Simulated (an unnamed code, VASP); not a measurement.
# Li3ZrN in VASP and in the unnamed code

```
Li Zr N
1.0
     4.41241    0.00000    0.00000
    -2.20620    3.82126    0.00000
     0.00000    0.00000    4.25427
Li Zr N
3 1 1
Cartesian
  2.2062 0.0000 2.1271
  -1.1031 1.9106 2.1271
  1.1031 1.9106 2.1271
  0.0000 0.0000 0.0000
  0.0000 0.0000 2.1271
```

Alike in both runs: task relaxation of cell and atoms; functional PBE; k mesh 12 × 12 × 10; occupations gaussian, width 0.1 eV; no spin polarisation.

|  | VASP | unnamed code |
| --- | --- | --- |
| version | VASP 6.6.1 | unnamed code |
| potentials or method | VASP PAW PBE potentials, release 64 (Li_sv, Zr_sv, N) | scalar-relativistic, plane waves, PAW |
| plane-wave cutoff (eV) | 600 | 420 |
| valence electrons in the cell | 26 | 26 |

|  | VASP | unnamed code | unnamed code less VASP |
| --- | --- | --- | --- |
| gap on the k mesh at the Fermi level, each at its own relaxed structure (eV) | none | none | - |
| relaxed volume (Å³/atom) | 14.40 | 14.49 | +0.085 |
| relaxed length of the cell vector where the two differ most in proportion (Å) | 4.424 | 4.439 | +0.0145 |

A gap of «none» marks a metal or a gap that the smearing closes.

Noted on VASP's run: the cutoff is under 1.25 times that of the potentials, so the pressure is a little rough.

Time and hardware:

- unnamed code: 23 s of wall time on 1 thread of an AMD EPYC 9R45 (Zen 5), started by `dft run input.yaml --threads 1 --pin off --max-ram 2560MiB --backend cpu --events-out ev --progress --plain --runs-dir out`.

Each time is that of a single run on a host shared with other jobs, which can slow it. The unnamed code's time covers its whole relaxation, of 6 steps. The unnamed code was a development build.
